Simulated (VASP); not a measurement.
## SrTiO3: single point with PBEsol

The system is SrTiO3.

```
Sr Ti O
1.0
     3.89112    0.00000    0.00000
     0.00000    3.89112    0.00000
     0.00000    0.00000    3.89112
Sr Ti O
1 1 3
Direct
  0.50000 0.50000 0.50000
  0.00000 0.00000 0.00000
  0.50000 0.00000 0.00000
  0.00000 0.50000 0.00000
  0.00000 0.00000 0.50000
```

```
Program                : VASP 6.6.1
Task                   : single point
Functional             : PBEsol
Potentials or basis    : VASP PAW PBE potentials, release 64 (Sr_sv, Ti_sv, O)
Cutoff                 : 600 eV
k mesh                 : 8 × 8 × 8
Occupations            : fermi-dirac, width 0.08 eV
Spin                   : no spin polarisation
Dipole correction      : no
Further INCAR settings : ALGO = Normal; EDIFF = 1e-06; NBANDS = 28
```

| Item | Value |
| --- | --- |
| Pressure | 0.5 GPa |
| Band gap on the k mesh | 1.82 eV (least direct gap 2.17 eV) |

Levels at points of the mesh, in eV from the valence-band top:
| k point | band 17 | band 18 | band 19 | band 20 | band 21 | band 22 | band 23 | band 24 |
| --- | --- | --- | --- | --- | --- | --- | --- | --- |
| (0.00, 0.00, 0.00) | -1.20 | -0.35 | -0.35 | -0.35 | 1.82 | 1.82 | 1.82 | 4.41 |
| (0.50, 0.00, 0.00) | -2.42 | -2.07 | -0.74 | -0.74 | 2.00 | 3.83 | 3.83 | 4.43 |
| (0.50, 0.50, 0.00) | -1.74 | -1.60 | -1.60 | -0.10 | 3.84 | 3.84 | 4.30 | 5.41 |
| (0.50, 0.50, 0.50) | -3.81 | 0.00 | 0.00 | 0.00 | 4.54 | 4.54 | 4.54 | 6.91 |

It took 50 s on 1 thread of Intel Xeon 8481C, on a shared host, peak memory 0.23 GiB.

Caveat: the PAW data sets were made with another functional, which shifts forces and pressure a little. A k mesh can miss the band edges.
